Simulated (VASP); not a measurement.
Runs of VASP 6.6.1 on WSe2. The structure is that of space group P6_3/mmc (No. 194), or close to it. The cells are those of the table. 

| task | cell | k mesh | cutoff (eV) | smearing | gap on the mesh (eV) | pressure (GPa) | largest force (eV/Å) |
| --- | --- | --- | --- | --- | --- | --- | --- |
| single point | a = 3.297, b = 3.297, c = 13.081 Å, angles 90.0, 90.0, 120.0°, 6 atoms | 9 × 9 × 2 | 520 | gaussian 0.02 eV | 1.23 | 0.3 | 0.04 |
| relaxation of shape and atoms at fixed volume | relaxed from a = 3.227, b = 3.227, c = 12.429 Å, angles 90.0, 90.0, 120.0°, 6 atoms | 9 × 9 × 2 | 600 | gaussian 0.02 eV | (b) | 6.5 | - |
| single point | a = 3.290, b = 3.290, c = 12.970 Å, angles 90.0, 90.0, 120.0°, 6 atoms | 6 × 6 × 2 | 520 | gaussian 0.1 eV | 1.09 | (a) | 0.10 |
| single point | a = 3.297, b = 3.297, c = 13.078 Å, angles 90.0, 90.0, 120.0°, 6 atoms | 9 × 9 × 2 | 520 | gaussian 0.01 eV | 1.23 | 0.3 | 0.05 |

Alike in all rows: level r2SCAN+D3(BJ); potentials or basis VASP PAW PBE potentials, release 64 (W_sv, Se); no spin polarisation.

**Question.** Estimate the missing entries.

**Answer.** (a) 0.2; (b) 0.94.

Caveats: the PAW data sets were made with another functional, which shifts forces and pressure a little; spin-orbit coupling is left out, which moves the levels of the heavy elements.

A k mesh can miss the band edges, and the runs leave out spin-orbit coupling on Se, W.

Wall time of the runs with 6 atoms in the input: r2SCAN+D3(BJ) single point (3 runs), 82 s to 6 min each; r2SCAN+D3(BJ) cell relaxation, 12 min. They ran on one MPI rank of Intel Xeon 6975P-C (Granite Rapids) or Intel Xeon Platinum 8259CL (Skylake/Cascade Lake). Launch command: `mpirun -np 1 vasp_std > vasp.out`. This isn't a like-for-like benchmark. The hosts were shared, so the times are rough.
